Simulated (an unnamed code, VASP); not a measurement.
## One calculation of NaS3, two programs

File INCAR:

```
  PREC = Accurate
  ENCUT = 600
  EDIFF = 1E-7
  ISMEAR = 0
  SIGMA = 0.1
  LREAL = False
  LASPH = True
  NELM = 100
  ALGO = Normal
  ISIF = 3
  LWAVE = False
  LCHARG = False
  GGA = PE
  IBRION = 2
  NSW = 100
  EDIFFG = -0.01
```

Contents of KPOINTS:

```
regular mesh
0
Gamma
  12 12 10
```

The input POSCAR:

```
NaS3
1.0
    5.2160514879      0.0000000000      0.0000000000
   -2.6080257439      4.5172330960      0.0000000000
    0.0000000000      0.0000000000      4.8280456918
Na S
1 3
Direct
    0.0000000000      0.0000000000      0.5000000000
    0.5000000000      0.0000000000      0.5000000000
    0.0000000000      0.5000000000      0.5000000000
    0.5000000000      0.5000000000      0.5000000000
```

Input for the unnamed code:

```yaml
crystal:
  lattice:
    - [5.2160514879, 0.0, 0.0]
    - [-2.6080257439, 4.517233096, 0.0]
    - [0.0, 0.0, 4.8280456918]
  atoms:
    - { symbol: Na, position: [0.0, 0.0, 0.5] }
    - { symbol: S, position: [0.5, 0.0, 0.5] }
    - { symbol: S, position: [0.0, 0.5, 0.5] }
    - { symbol: S, position: [0.5, 0.5, 0.5] }
basis:
  ecutwfc: 420
kpoints:
  mp_grid: { grid: [12, 12, 10] }
hamiltonian:
  xc: pbe
scf:
  occupations: { method: gaussian, width: 0.1 }
output:
  forces: true
  stress: true
  eigenvalues: true
  write_density: true
  write_potential: true
  elf: true
  volumetric_format: npy
relax:
  adjacent_minimum: "off"
  f_tol: 0.01
  max_steps: 80
  cell: { stress_tol: 0.05 }
```

Alike in both runs: task relaxation of cell and atoms; functional PBE; k mesh 12 × 12 × 10; occupations gaussian, width 0.1 eV; no spin polarisation.

|  | VASP | unnamed code |
| --- | --- | --- |
| version | VASP 6.6.1 | unnamed code |
| potentials or method | VASP PAW PBE potentials, release 64 (Na_pv, S), cutoff 600 eV | scalar-relativistic, plane waves, PAW |
| valence electrons in the cell | 25 | 27 |

|  | VASP | unnamed code | unnamed code less VASP |
| --- | --- | --- | --- |
| gap on the k mesh at the Fermi level, each at its own relaxed structure (eV) | none | none | - |
| relaxed volume (Å³/atom) | 21.61 | 21.56 | -0.051 |
| relaxed cell length with the largest relative difference (Å) | 3.598 | 3.590 | -0.0081 |

A gap of «none» marks a metal or a gap that the smearing closes. VASP's potentials hold 25 valence electrons a cell and the unnamed code's 27, so a difference there can come from the potentials and not from the codes.

Noted on VASP's run: the volume moved by over 15 %.

Run times:

- unnamed code: 147 s of wall time on 1 thread of an Arm Neoverse V2, started by `dft run input.yaml --threads 1 --pin off --max-ram 2048MiB --backend cpu --events-out ev --progress --plain --runs-dir out`.

Each run was timed once on a shared host, so it is rough. The unnamed code's time covers its whole relaxation, of 12 steps. The unnamed code was a development build. These times show the scale of the cost.
